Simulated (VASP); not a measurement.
# Ti7Al24 (a cell with a defect) in VASP: single point with LDA

Aim: the single point of Ti7Al24 (a cell with a defect) with LDA.

Program: VASP 6.6.1. These are calculated values, not measurements. Logs are shortened: lines on timing, memory, paths and dates and some standing lists are left out, and cuts for length are marked.

### Step 1. The cell of the first run

The cell holds a defect, 31 atoms: a = 7.690 Å, b = 7.690 Å, c = 8.624 Å, α = 90.00°, β = 90.00°, γ = 90.00°.

### Step 2. Single point, LDA

INCAR reads:

```
SYSTEM = Ti7Al24
ALGO = Normal ; EDIFF = 1E-6
ENCUT = 400 ; GGA_COMPAT = .False.
ISIF = 2 ; ISMEAR = 1
LASPH = .True. ; LCHARG = .True.
LELF = .True. ; LREAL = Auto
LVHAR = .True. ; LWAVE = .False.
NBANDS = 99 ; NELM = 120
PREC = Accurate ; SIGMA = 0.1
```

KPOINTS reads:

```
k-points
0
Gamma
  2 2 2
  0 0 0
```

POSCAR reads:

```
Ti7Al24
1.0
    7.6895028900      0.0000000000      0.0000000000
    0.0000000000      7.6895028900      0.0000000000
    0.0000000000      0.0000000000      8.6237151200
Ti Al
7 24
Direct
    0.0022618200     -0.0037917800     -0.0001712600
    0.0022746700      0.5010299200     -0.0001739000
    0.2499059100      0.2485632600      0.4997835800
    0.4975349000     -0.0038196500     -0.0001730600
    0.7498538200      0.2485346700      0.4997713300
    0.4975064400      0.5010259600     -0.0001589500
    0.7498911600      0.7485803600      0.4998095800
    0.0114633900     -0.0130250100      0.4998111000
    0.2499063800      0.2486211800     -0.0001776900
   -0.0011560200      0.2486139700      0.2505417100
    0.2498389500      0.0041104500      0.7527205300
   -0.0011453600      0.2486402400      0.7490778000
    0.2498803900      0.0041181000      0.2468929600
    0.0115077900      0.5101769000      0.4998277300
    0.2498936100      0.7486247900     -0.0001850700
   -0.0055426600      0.7485773200      0.2469164500
    0.2499181400      0.4931258300      0.7527760700
   -0.0055760700      0.7486143900      0.7527451800
    0.2499002600      0.4930545300      0.2468843300
    0.4883386800     -0.0130864700      0.4998195300
    0.7498928000      0.2486199500     -0.0001894400
    0.5009502700      0.2485482000      0.2505423300
    0.7498775500     -0.0003336900      0.7490806000
    0.5009067700      0.2485646400      0.7490678300
    0.7499221900     -0.0004000000      0.2505425000
    0.4882685900      0.5101631400      0.4997931100
    0.7499092300      0.7486024500     -0.0002029200
    0.5053472600      0.7486079600      0.2469098400
    0.7498636300      0.4975508500      0.7490944900
    0.5053670400      0.7486088500      0.7527222500
    0.7498856200      0.4975798400      0.2505390300
```

Potentials or basis: VASP PAW LDA potentials, release 64 (Ti_sv, Al).

The run is started by

```console
cat potpaw_LDA.64/Ti_sv/POTCAR potpaw_LDA.64/Al/POTCAR > POTCAR
mpirun -np 1 vasp_std > vasp.out
```

OUTCAR:

```text
SYSTEM = Ti7Al24
   EDIFF = 1E-6
   ENCUT = 400
   ISIF = 2
   ISMEAR = 1
   LASPH = .True.
   LREAL = Auto
   NELM = 120
   PREC = Accurate

 ion  position               nearest neighbor table
   1  0.002  0.996  1.000-  15 2.69  27 2.72   9 2.72  21 2.74  18 2.86  13 2.86  11 2.86  16 2.86
                            25 2.91  10 2.91  23 2.91  12 2.91
   2  0.002  0.501  1.000-  15 2.69  27 2.72   9 2.72  21 2.74  16 2.86  18 2.86  19 2.86  17 2.86
                            31 2.91  10 2.91  12 2.91  29 2.91
   3  0.250  0.249  0.500-  26 2.72  14 2.72   8 2.72  20 2.72  13 2.88  19 2.88  11 2.88  17 2.88
                            22 2.89  24 2.89  10 2.89  12 2.89
   4  0.498  0.996  1.000-  15 2.69  27 2.72   9 2.72  21 2.74  28 2.86  30 2.86  13 2.86  11 2.86
                            22 2.91  23 2.91  25 2.91  24 2.91
   5  0.750  0.249  0.500-  20 2.84   8 2.84  26 2.84  14 2.85  22 2.88  25 2.88  23 2.88  10 2.88
                            24 2.88  31 2.88  12 2.88  29 2.88
   6  0.498  0.501  1.000-  15 2.69  27 2.72   9 2.72  21 2.74  19 2.86  28 2.86  17 2.86  30 2.86
                            31 2.91  29 2.91  22 2.91  24 2.91
   7  0.750  0.749  0.500-  20 2.72   8 2.72  14 2.72  26 2.72  30 2.88  28 2.88  16 2.88  18 2.88
                            31 2.89  25 2.89  29 2.89  23 2.89
   8  0.011  0.987  0.500-   7 2.72   3 2.72   5 2.84  16 2.85  11 2.85  18 2.85  13 2.85  25 2.95
                            23 2.95  10 2.95  12 2.95
   9  0.250  0.249  1.000-   6 2.72   2 2.72   1 2.72   4 2.72  19 2.84  17 2.84  13 2.84  11 2.84
[... 31 lines left out ...]
  25  0.750  1.000  0.251-  16 2.69  28 2.69  22 2.71  10 2.71   5 2.88  21 2.89   7 2.89  27 2.90
                             1 2.91   4 2.91   8 2.95  20 2.95
  26  0.488  0.510  0.500-   3 2.72   7 2.72   5 2.84  19 2.85  28 2.85  17 2.85  30 2.85  22 2.95
                            31 2.95  24 2.95  29 2.95
  27  0.750  0.749  1.000-   2 2.72   4 2.72   1 2.72   6 2.72  18 2.84  30 2.84  16 2.84  28 2.84
                            25 2.90  29 2.90  31 2.90  23 2.90
  28  0.505  0.749  0.247-  25 2.69  31 2.69  13 2.78  19 2.78  27 2.84  20 2.85  26 2.85   6 2.86
                             4 2.86   7 2.88  15 2.90
  29  0.750  0.498  0.749-  30 2.69  18 2.70  12 2.71  24 2.71   5 2.88  21 2.89   7 2.89  27 2.90
                             6 2.91   2 2.91  26 2.95  14 2.95
  30  0.505  0.749  0.753-  29 2.69  23 2.69  17 2.78  11 2.78  27 2.84  20 2.85  26 2.85   4 2.86
                             6 2.86   7 2.88  15 2.90
  31  0.750  0.498  0.251-  28 2.69  16 2.69  10 2.71  22 2.71   5 2.88  21 2.89   7 2.89  27 2.90
                             6 2.91   2 2.91  26 2.95  14 2.95

  LATTYP: Found a simple tetragonal cell.
 ALAT       =     7.6895028900
 C/A-ratio  =     1.1214918888

  Lattice vectors:

 A1 = (   7.6895028900,   0.0000000000,   0.0000000000)
 A2 = (   0.0000000000,   7.6895028900,   0.0000000000)
 A3 = (   0.0000000000,   0.0000000000,   8.6237151200)

Analysis of symmetry for initial positions (statically):
=====================================================================
 Subroutine PRICEL returns:
 Original cell was already a primitive cell.

 Routine SETGRP: Setting up the symmetry group for a
 simple tetragonal supercell.

 Subroutine GETGRP returns: Found  1 space group operations
 (whereof  1 operations were pure point group operations)
 out of a pool of 16 trial point group operations.

The static configuration has the point symmetry C_1 .

Analysis of symmetry for dynamics (positions and initial velocities):
=====================================================================
 Subroutine PRICEL returns:
 Original cell was already a primitive cell.

 Routine SETGRP: Setting up the symmetry group for a
 simple tetragonal supercell.

 Subroutine GETGRP returns: Found  1 space group operations
 (whereof  1 operations were pure point group operations)
 out of a pool of 16 trial point group operations.

The dynamic configuration has the point symmetry C_1 .

 Subroutine INISYM returns: Found  1 space group operations
 (whereof  1 operations are pure point group operations),
 and found     1 'primitive' translations

----------------------------------------------------------------------------------------

                                     Primitive cell

  volume of cell :     509.9069

  direct lattice vectors                    reciprocal lattice vectors
     7.689502890  0.000000000  0.000000000     0.130047418  0.000000000  0.000000000
     0.000000000  7.689502890  0.000000000     0.000000000  0.130047418  0.000000000
     0.000000000  0.000000000  8.623715120     0.000000000  0.000000000  0.115959304

  length of vectors
     7.689502890  7.689502890  8.623715120     0.130047418  0.130047418  0.115959304

  position of ions in fractional coordinates (direct lattice)
     0.002261820  0.996208220  0.999828740
[... 71 lines left out ...]
 generate k-points for:    2    2    2

 Generating k-lattice:

  Cartesian coordinates                     Fractional coordinates (reciprocal lattice)
     0.065023709  0.000000000  0.000000000     0.500000000  0.000000000  0.000000000
     0.000000000  0.065023709  0.000000000     0.000000000  0.500000000  0.000000000
     0.000000000  0.000000000  0.057979652     0.000000000  0.000000000  0.500000000

  Length of vectors
     0.065023709  0.065023709  0.057979652

  Shift w.r.t. Gamma in fractional coordinates (k-lattice)
     0.000000000  0.000000000  0.000000000

 Subroutine IBZKPT returns following result:
 ===========================================

 Found      8 irreducible k-points:

 Following reciprocal coordinates:
            Coordinates               Weight
  0.000000  0.000000  0.000000      1.000000
  0.500000  0.000000  0.000000      1.000000
  0.000000  0.500000  0.000000      1.000000
  0.500000  0.500000  0.000000      1.000000
  0.000000  0.000000  0.500000      1.000000
  0.500000  0.000000  0.500000      1.000000
  0.000000  0.500000  0.500000      1.000000
  0.500000  0.500000  0.500000      1.000000
   k-points           NKPTS =      8   k-points in BZ     NKDIM =      8   number of bands    NBANDS=     99
   number of dos      NEDOS =    301   number of ions     NIONS =     31
   total plane-waves  NPLWV = 140000
   dimension x,y,z NGX =    50 NGY =   50 NGZ =   56
   dimension x,y,z NGXF=   100 NGYF=  100 NGZF=  112
   ions per type =               7  24
   NGX,Y,Z   is equivalent  to a cutoff of  10.81, 10.81, 10.80 a.u.
   NGXF,Y,Z  is equivalent  to a cutoff of  21.62, 21.62, 21.59 a.u.
 SYSTEM =  Ti7Al24
   PREC   = accura    normal or accurate (medium, high low for compatibility)
   ISTART =      0    job   : 0-new  1-cont  2-samecut
   ICHARG =      2    charge: 1-file 2-atom 10-const
   ISPIN  =      1    spin polarized calculation?
   LNONCOLLINEAR =      F non collinear calculations
   LSORBIT =      F    spin-orbit coupling
   LASPH  =      T    aspherical Exc in radial PAW
   ENCUT  =  400.0 eV  29.40 Ry    5.42 a.u.  12.54 12.54 14.06*2*pi/ulx,y,z
   NELM   =    120;   NELMIN=  2; NELMDL= -5     # of ELM steps
   EDIFF  = 0.1E-05   stopping-criterion for ELM
   LREAL  =      T    real-space projection
   EDIFFG = 0.1E-04   stopping-criterion for IOM
   NSW    =      0    number of steps for IOM
[... 5 lines left out ...]
   TEBEG  =    0.0;   TEEND  =   0.0 temperature during run
   PSTRESS=    0.0 pullay stress
   NELECT =     156.0000    total number of electrons
   NUPDOWN=      -1.0000    fix difference up-down
   EMIN   =  10.00;   EMAX   =-10.00  energy-range for DOS
   EFERMI =   0.00;   METHOD = LEGACY
   ISMEAR =     1;   SIGMA  =   0.10  broadening in eV -4-tet -1-fermi 0-gaus
   EFERMI_NEDOS =   21; number of points for ismear=-14 and -15
   IALGO  =     38    algorithm
   IMIX   =      4    mixing-type and parameters
     AMIX     =   0.40;   BMIX     =  1.00
     AMIX_MAG =   1.60;   BMIX_MAG =  1.00
  volume/ion in A,a.u.               =      16.45       111.00
  Fermi-wavevector in a.u.,A,eV,Ry     =   1.103111  2.084578 16.556315  1.216855
  Thomas-Fermi vector in A             =   2.239565
   LORBIT       =      0    0 simple, 1 ext, 2 COOP (PROOUT), +10 PAW based schemes
   GGA     = CA    functional components
   LHFCALC =     F    Hartree Fock is set to
   AEXX    =    0.0000 exact exchange contribution
   IVDW    =     0    specifies the selected vdW correction
   LEPSILON=     F    determine dielectric tensor
   LRPA    =     F    only Hartree local field effects (RPA)
 non-spin polarized calculation
 Methfessel and Paxton  Order N= 1 SIGMA  =   0.10
  energy-cutoff  :      400.00
  volume of cell :      509.91
 maximum number of plane-waves:      9288
   NGX = 25   NGY = 25   NGZ = 29

 number of electron     156.0000011 magnetization

 Free energy of the ion-electron system (eV)
  ---------------------------------------------------
  ext. energy  EPLUGINS =         0.00000000
  ---------------------------------------------------
  free energy    TOTEN  =      -170.72156116 eV

  energy without entropy =     -170.73814995  energy(sigma->0) =     -170.72709076

 E-fermi :   7.5128     XC(G=0): -10.7076

 val. band max:        7.4625969974   @ k =   0.0000   0.5000   0.5000
 cond. band min:       7.5235888671   @ k =   0.5000   0.5000   0.0000
 fundamental gap:      0.0609918696
 Fermi energy:         7.5128372150

 k-point     1 :       0.0000    0.0000    0.0000
  band No.  band energies     occupation
      1     -48.3500      2.00000
      2     -48.2194      2.00000
      3     -48.2181      2.00000
      4     -48.2180      2.00000
      5     -48.2168      2.00000
      6     -48.0423      2.00000
[... 733 lines left out ...]
     89       9.1897     -0.00000
     90       9.2197     -0.00000
 [bands above 90 left out]

------------------------ aborting loop because EDIFF is reached ----------------------------------------

  FORCE on cell =-STRESS in cart. coord.  units (eV):
  Direction    XX          YY          ZZ          XY          YZ          ZX
  --------------------------------------------------------------------------------------
  -------------------------------------------------------------------------------------
  Total      -16.2942247    -16.3004417    -19.0632706     -0.0013362      0.0024965      0.0003903
  in kB      -51.1980421    -51.2175765    -59.8986541     -0.0041984      0.0078443      0.0012263
  external PRESSURE =     -54.1047576 kB  Pullay stress =       0.0000000 kB

 VOLUME and BASIS-vectors are now :
 -----------------------------------------------------------------------------
  energy-cutoff  :      400.00
  volume of cell :      509.91
      direct lattice vectors                 reciprocal lattice vectors
     7.689502890  0.000000000  0.000000000     0.130047418  0.000000000  0.000000000
     0.000000000  7.689502890  0.000000000     0.000000000  0.130047418  0.000000000
     0.000000000  0.000000000  8.623715120     0.000000000  0.000000000  0.115959304

 POSITION                                       TOTAL-FORCE (eV/Angst)
 -----------------------------------------------------------------------------------
      0.01739      7.66035      8.62224         0.029745     -0.025695     -0.001782
      0.01749      3.85267      8.62222         0.026959      0.025042     -0.000504
      1.92165      1.91133      4.30999        -0.000638     -0.001478      0.002390
      3.82580      7.66013      8.62222        -0.030637     -0.024305     -0.002106
      5.76600      1.91111      4.30989         0.001627      0.001985      0.003005
      3.82558      3.85264      8.62234        -0.025790      0.026689     -0.001972
[... 23 lines left out ...]
      3.88602      5.75643      6.49126         0.062194     -0.000187      0.067568
      5.76625      3.82614      2.16058        -0.000529      0.009614     -0.006503
 -----------------------------------------------------------------------------------
    total drift:                                0.000087      0.002149     -0.000669

  FREE ENERGIE OF THE ION-ELECTRON SYSTEM (eV)
  ---------------------------------------------------
  free  energy   TOTEN  =      -170.7215611635 eV

  energy  without entropy=     -170.7381499485  energy(sigma->0) =     -170.72709076
```

Run time: 13 min. Hardware: 1 thread of Oxide Virtual Turin-like, shared host; peak memory 0.33 GiB.

Results:

```yaml
Free_energy: -170.7216 eV
Pressure: -5.4 GPa
Largest_force: 0.097 eV/Å
Band_gap_on_the_k_mesh: zero (bands 78 and 79 overlap by 0.66 eV)
```

Forces on the atoms (eV/Å):
```
Ti   0.030 -0.026 -0.002
Ti   0.027  0.025 -0.001
Ti  -0.001 -0.001  0.002
Ti  -0.031 -0.024 -0.002
Ti   0.002  0.002  0.003
Ti  -0.026  0.027 -0.002
Ti   0.001 -0.002  0.000
Al  -0.067  0.070  0.000
Al   0.000  0.000  0.000
Al   0.009 -0.002 -0.006
Al   0.002  0.061  0.067
Al   0.009 -0.002  0.006
Al   0.000  0.061 -0.067
Al  -0.069 -0.068  0.000
Al   0.000  0.001  0.001
Al  -0.063  0.000 -0.067
Al  -0.001 -0.062  0.065
Al  -0.063 -0.001  0.066
Al   0.001 -0.060 -0.065
Al   0.065  0.072  0.000
Al   0.000  0.001  0.001
Al  -0.009  0.000 -0.007
Al   0.001 -0.012  0.007
Al  -0.010  0.000  0.007
Al   0.000 -0.010 -0.007
Al   0.069 -0.067  0.000
Al  -0.001  0.001  0.001
Al   0.063 -0.001 -0.068
Al   0.000  0.010  0.006
Al   0.062  0.000  0.068
Al  -0.001  0.010 -0.007
```

Stress tensor (GPa, compression positive):
```
-5.12  0.00  0.00
 0.00 -5.12  0.00
 0.00  0.00 -5.99
```

Levels at points of the mesh, in eV from the Fermi level:
```csv
k point,band 76,band 77,band 78,band 79,band 80,band 81
"(0.00, 0.00, 0.00)",-0.53,0.05,0.24,0.30,0.39,0.56
"(0.50, 0.00, 0.00)",-0.66,-0.15,-0.13,-0.10,0.13,0.50
"(0.00, 0.50, 0.00)",-0.66,-0.15,-0.13,-0.10,0.13,0.50
"(0.50, 0.50, 0.00)",-0.12,0.01,0.01,0.40,0.43,0.48
"(0.00, 0.00, 0.50)",-0.07,-0.06,0.52,0.62,0.68,0.92
"(0.50, 0.00, 0.50)",-0.24,-0.12,-0.05,0.33,0.37,0.38
"(0.00, 0.50, 0.50)",-0.24,-0.12,-0.05,0.33,0.37,0.38
"(0.50, 0.50, 0.50)",-0.19,-0.19,-0.18,-0.14,-0.13,0.44
```

Caveat: the k points lie up to 0.41 Å⁻¹ apart, too coarse for converged energies and pressures of a metal.

The gap in the log of VASP goes by the Fermi energy; the results here count the filled bands.